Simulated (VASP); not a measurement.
# Ga16HN16 (a cell with a defect) in VASP: further runs

Runs on Ga16HN16 (a cell with a defect). Level: PBE. Tasks: single point.

Program: VASP 6.6.1. These are calculated values, not measurements. Logs are shortened: lines on timing, memory, paths and dates and some standing lists are left out, and cuts for length are marked.

### 1 The cell of the first run

The cell holds a defect, 33 atoms: a = 6.437 Å, b = 6.437 Å, c = 10.487 Å, α = 90.00°, β = 90.00°, γ = 120.00°.

### 2 Single point, PBE

Contents of INCAR:

```
  PREC = Accurate
  ENCUT = 520
  EDIFF = 1E-6
  ISMEAR = 0
  SIGMA = 0.01
  LREAL = Auto
  LASPH = True
  NELM = 120
  ALGO = Normal
  ISIF = 2
  LWAVE = False
  LCHARG = True
  GGA = PE
  LELF = True
  LVHAR = True
  NBANDS = 166
  NELECT = 290.0
  GGA_COMPAT = False
  ISYM = -1
```

Contents of KPOINTS:

```
explicit points
1
Reciprocal
  0.25000000   0.25000000   0.25000000 1
```

Contents of POSCAR:

```
Ga16HN16
1.0
    6.4372426918      0.0000000000      0.0000000000
   -3.2186213459      5.5748157015      0.0000000000
    0.0000000000      0.0000000000     10.4870679887
Ga N H
16 16 1
Direct
    0.3333333333      0.1666666667      0.2495684300
    0.1666666667      0.3333333333      0.4995684300
    0.3333333333      0.1666666667      0.7495684300
    0.1666666667      0.3333333333      0.9995684300
    0.3333333333      0.6666666667      0.2495684300
    0.1666666667      0.8333333333      0.4995684300
    0.3333333333      0.6666666667      0.7495684300
    0.1666666667      0.8333333333      0.9995684300
    0.8333333333      0.1666666667      0.2495684300
    0.6666666667      0.3333333333      0.4995684300
    0.8333333333      0.1666666667      0.7495684300
    0.6666666667      0.3333333333      0.9995684300
    0.8333333333      0.6666666667      0.2495684300
    0.6666666667      0.8333333333      0.4995684300
    0.8333333333      0.6666666667      0.7495684300
    0.6666666667      0.8333333333      0.9995684300
    0.3333333333      0.1666666667      0.4379315700
    0.1666666667      0.3333333333      0.1879315700
    0.3333333333      0.1666666667      0.9379315700
    0.1666666667      0.3333333333      0.6879315700
    0.3333333333      0.6666666667      0.4379315700
    0.1666666667      0.8333333333      0.1879315700
    0.3333333333      0.6666666667      0.9379315700
    0.1666666667      0.8333333333      0.6879315700
    0.8333333333      0.1666666667      0.4379315700
    0.6666666667      0.3333333333      0.1879315700
    0.8333333333      0.1666666667      0.9379315700
    0.6666666667      0.3333333333      0.6879315700
    0.8333333333      0.6666666667      0.4379315700
    0.6666666667      0.8333333333      0.1879315700
    0.8333333333      0.6666666667      0.9379315700
    0.6666666667      0.8333333333      0.6879315700
    0.0000000000      0.0000000000      0.0937500000
```

Potentials or basis: VASP PAW PBE potentials, release 64 (Ga_d, N, H).

Started as:

```console
cat potpaw_PBE.64/Ga_d/POTCAR potpaw_PBE.64/N/POTCAR potpaw_PBE.64/H/POTCAR > POTCAR
mpirun -np 1 vasp_std > vasp.out
```

OUTCAR:

```text
PREC = Accurate
   ENCUT = 520
   EDIFF = 1E-6
   ISMEAR = 0
   LREAL = Auto
   LASPH = True
   NELM = 120
   ISIF = 2
   GGA = PE
   NELECT = 290.0
   ISYM = -1

 ion  position               nearest neighbor table
   1  0.333  0.167  0.250-  18 1.97  26 1.97  22 1.97  17 1.98
   2  0.167  0.333  0.500-  17 1.97  25 1.97  21 1.97  20 1.98
   3  0.333  0.167  0.750-  20 1.97  28 1.97  24 1.97  19 1.98
   4  0.167  0.333  1.000-  19 1.97  27 1.97  23 1.97  18 1.98
   5  0.333  0.667  0.250-  22 1.97  30 1.97  18 1.97  21 1.98
   6  0.167  0.833  0.500-  21 1.97  29 1.97  17 1.97  24 1.98
[... 24 lines left out ...]
  31  0.833  0.667  0.938-  16 1.97   8 1.97  12 1.97  15 1.98
  32  0.667  0.833  0.688-  15 1.97   7 1.97  11 1.97  14 1.98
  33  0.000  0.000  0.094-

IMPORTANT INFORMATION: All symmetrisations will be switched off!
NOSYMM: (Re-)initialisation of all symmetry stuff for point group C_1.

----------------------------------------------------------------------------------------

                                     Primitive cell

  volume of cell :     376.3436

  direct lattice vectors                    reciprocal lattice vectors
     6.437242692  0.000000000  0.000000000     0.155346015  0.089689064  0.000000000
    -3.218621346  5.574815702  0.000000000     0.000000000  0.179378127  0.000000000
     0.000000000  0.000000000 10.487067989     0.000000000  0.000000000  0.095355537

  length of vectors
     6.437242692  6.437242692 10.487067989     0.179378127  0.179378127  0.095355537

  position of ions in fractional coordinates (direct lattice)
     0.333333333  0.166666667  0.249568430
     0.166666667  0.333333333  0.499568430
     0.333333333  0.166666667  0.749568430
     0.166666667  0.333333333  0.999568430
     0.333333333  0.666666667  0.249568430
     0.166666667  0.833333333  0.499568430
[... 25 lines left out ...]
     0.666666667  0.833333333  0.687931570
     0.000000000  0.000000000  0.093750000

  ion indices of the primitive-cell ions
   primitive index   ion index
                 1           1
                 2           2
                 3           3
                 4           4
                 5           5
                 6           6
[... 25 lines left out ...]
                32          32
                33          33

----------------------------------------------------------------------------------------

 KPOINTS: explicit points

Read explicit list of k-points.

 Found      1 k-points:

 Following reciprocal coordinates:
            Coordinates               Weight
  0.250000  0.250000  0.250000      1.000000
   k-points           NKPTS =      1   k-points in BZ     NKDIM =      1   number of bands    NBANDS=    166
   number of dos      NEDOS =    301   number of ions     NIONS =     33
   total plane-waves  NPLWV = 184320
   dimension x,y,z NGX =    48 NGY =   48 NGZ =   80
   dimension x,y,z NGXF=    96 NGYF=   96 NGZF=  160
   ions per type =              16  16   1
   NGX,Y,Z   is equivalent  to a cutoff of  12.40, 12.40, 12.68 a.u.
   NGXF,Y,Z  is equivalent  to a cutoff of  24.79, 24.79, 25.36 a.u.
 SYSTEM =  unknown system
   PREC   = accura    normal or accurate (medium, high low for compatibility)
   ISTART =      0    job   : 0-new  1-cont  2-samecut
   ICHARG =      2    charge: 1-file 2-atom 10-const
   ISPIN  =      1    spin polarized calculation?
   LNONCOLLINEAR =      F non collinear calculations
   LSORBIT =      F    spin-orbit coupling
   LASPH  =      T    aspherical Exc in radial PAW
   ENCUT  =  520.0 eV  38.22 Ry    6.18 a.u.  11.97 11.97 19.50*2*pi/ulx,y,z
   NELM   =    120;   NELMIN=  2; NELMDL= -5     # of ELM steps
   EDIFF  = 0.1E-05   stopping-criterion for ELM
   LREAL  =      T    real-space projection
   EDIFFG = 0.1E-04   stopping-criterion for IOM
   NSW    =      0    number of steps for IOM
   IBRION =     -1    ionic relax: 0-MD 1-quasi-New 2-CG
   NFREE  =      0    steps in history (QN), initial steepest desc. (CG)
   ISIF   =      2    stress and relaxation
   ISYM   =     -1    0-nonsym 1-usesym 2-fastsym
   POTIM  = 0.5000    time-step for ionic-motion
   TEBEG  =    0.0;   TEEND  =   0.0 temperature during run
   PSTRESS=    0.0 pullay stress
   NELECT =     290.0000    total number of electrons
   NUPDOWN=      -1.0000    fix difference up-down
   EMIN   =  10.00;   EMAX   =-10.00  energy-range for DOS
   EFERMI =   0.00;   METHOD = LEGACY
   ISMEAR =     0;   SIGMA  =   0.01  broadening in eV -4-tet -1-fermi 0-gaus
   EFERMI_NEDOS =   21; number of points for ismear=-14 and -15
   IALGO  =     38    algorithm
   IMIX   =      4    mixing-type and parameters
     AMIX     =   0.40;   BMIX     =  1.00
     AMIX_MAG =   1.60;   BMIX_MAG =  1.00
  volume/ion in A,a.u.               =      11.40        76.96
  Fermi-wavevector in a.u.,A,eV,Ry     =   1.500880  2.836252 30.649043  2.252641
  Thomas-Fermi vector in A             =   2.612323
   LORBIT       =      0    0 simple, 1 ext, 2 COOP (PROOUT), +10 PAW based schemes
   GGA     = PE    functional components
   LHFCALC =     F    Hartree Fock is set to
   AEXX    =    0.0000 exact exchange contribution
   IVDW    =     0    specifies the selected vdW correction
   LEPSILON=     F    determine dielectric tensor
   LRPA    =     F    only Hartree local field effects (RPA)
 non-spin polarized calculation
 Gauss-broadening in eV      SIGMA  =   0.01
  energy-cutoff  :      520.00
  volume of cell :      376.34
 maximum number of plane-waves:     10144
 NGX is ok and might be reduce to    48
   NGX = 23   NGY = 23   NGZ = 39

 number of electron     289.9999649 magnetization

 Free energy of the ion-electron system (eV)
  ---------------------------------------------------
  ext. energy  EPLUGINS =         0.00000000
  ---------------------------------------------------
  free energy    TOTEN  =      -191.41640214 eV

  energy without entropy =     -191.41640214  energy(sigma->0) =     -191.41640214

 E-fermi :   7.8736     XC(G=0): -11.6169

 val. band max:        7.7951901131   @ k =   0.2500   0.2500   0.2500
 cond. band min:       8.9219231921   @ k =   0.2500   0.2500   0.2500
 fundamental gap:      1.1267330790
 Fermi energy:         7.8735809948

 k-point     1 :       0.2500    0.2500    0.2500
  band No.  band energies     occupation
      1     -10.5193      2.00000
      2     -10.2806      2.00000
      3     -10.2695      2.00000
      4     -10.2170      2.00000
      5     -10.1187      2.00000
      6     -10.0987      2.00000
[... 149 lines left out ...]
    156      10.9950      0.00000
    157      11.0953      0.00000
 [bands above 157 left out]

------------------------ aborting loop because EDIFF is reached ----------------------------------------

  FORCE on cell =-STRESS in cart. coord.  units (eV):
  Direction    XX          YY          ZZ          XY          YZ          ZX
  --------------------------------------------------------------------------------------
  -------------------------------------------------------------------------------------
  Total       13.2144896      6.5710406     19.5702933     -5.7712487      0.0709167     -0.3734404
  in kB       56.2569903     27.9743658     83.3150453    -24.5694757      0.3019079     -1.5898179
  external PRESSURE =      55.8488005 kB  Pullay stress =       0.0000000 kB

 VOLUME and BASIS-vectors are now :
 -----------------------------------------------------------------------------
  energy-cutoff  :      520.00
  volume of cell :      376.34
      direct lattice vectors                 reciprocal lattice vectors
     6.437242692  0.000000000  0.000000000     0.155346015  0.089689064  0.000000000
    -3.218621346  5.574815702  0.000000000     0.000000000  0.179378127  0.000000000
     0.000000000  0.000000000 10.487067989     0.000000000  0.000000000  0.095355537

 POSITION                                       TOTAL-FORCE (eV/Angst)
 -----------------------------------------------------------------------------------
      1.60931      0.92914      2.61724        -0.377424     -0.340727     -0.804532
      0.00000      1.85827      5.23901        -0.059752      0.194739     -0.156083
      1.60931      0.92914      7.86078         0.232931      0.034761      0.542638
      0.00000      1.85827     10.48254        -0.007618     -1.828205      0.683153
     -0.00000      3.71654      2.61724         0.086355     -0.043784     -0.216638
     -1.60931      4.64568      5.23901         0.068199     -0.047269     -0.172221
[... 25 lines left out ...]
      1.60931      4.64568      7.21439         0.021522      0.025412     -0.127968
      0.00000      0.00000      0.98316         0.150727     -0.105965     -1.706952
 -----------------------------------------------------------------------------------
    total drift:                               -0.000653      0.000066      0.017496

  FREE ENERGIE OF THE ION-ELECTRON SYSTEM (eV)
  ---------------------------------------------------
  free  energy   TOTEN  =      -191.4164021354 eV

  energy  without entropy=     -191.4164021354  energy(sigma->0) =     -191.41640214
```

Run time: 3.8 min. Hardware: 1 thread of Intel Xeon 8259CL, shared host; peak memory 0.45 GiB.

What came out:

| Item | Value |
| --- | --- |
| Free energy | -191.4164 eV |
| Largest force | 2.248 eV/Å |

Forces on the atoms (eV/Å):
```
Ga  -0.377 -0.341 -0.805
Ga  -0.060  0.195 -0.156
Ga   0.233  0.035  0.543
Ga  -0.008 -1.828  0.683
Ga   0.086 -0.044 -0.217
Ga   0.068 -0.047 -0.172
Ga   0.033 -0.037  0.228
Ga  -1.691  0.960  0.619
Ga   0.464 -0.284 -0.738
Ga  -0.065  0.024  0.055
Ga  -0.115  0.080  0.528
Ga  -0.069  0.032 -0.589
Ga   0.089  0.499 -0.813
Ga  -0.210 -0.039 -0.160
Ga   0.091 -0.228  0.573
Ga   1.604  0.909  0.690
N    0.001 -0.007  0.209
N   -0.225  1.680  1.476
N    0.872  0.398 -1.131
N   -0.001  0.005 -0.123
N    0.119 -0.072  0.730
N    1.193 -0.720  1.142
N    0.021  0.007 -0.246
N   -0.006  0.008 -0.176
N    0.016 -0.002  0.250
N   -0.012  0.012  0.306
N   -0.811  0.509 -0.907
N   -0.019  0.007 -0.576
N    0.004 -0.006  0.232
N   -1.510 -0.639  1.528
N    0.111 -0.985 -1.148
N    0.022  0.025 -0.128
H    0.151 -0.106 -1.707
```

Levels at points of the mesh, in eV from the Fermi level:
| k point | band 143 | band 144 | band 145 | band 146 | band 147 | band 148 |
| --- | --- | --- | --- | --- | --- | --- |
| (0.25, 0.25, 0.25) | -3.43 | -3.41 | -0.08 | 1.05 | 1.82 | 1.87 |

Caveat: the cell carries a net charge on a neutralising background, which shifts energy and pressure; the cell is charged against a uniform background, so pressure and absolute levels hang on convention.

(Continued in part 2 of 2.)
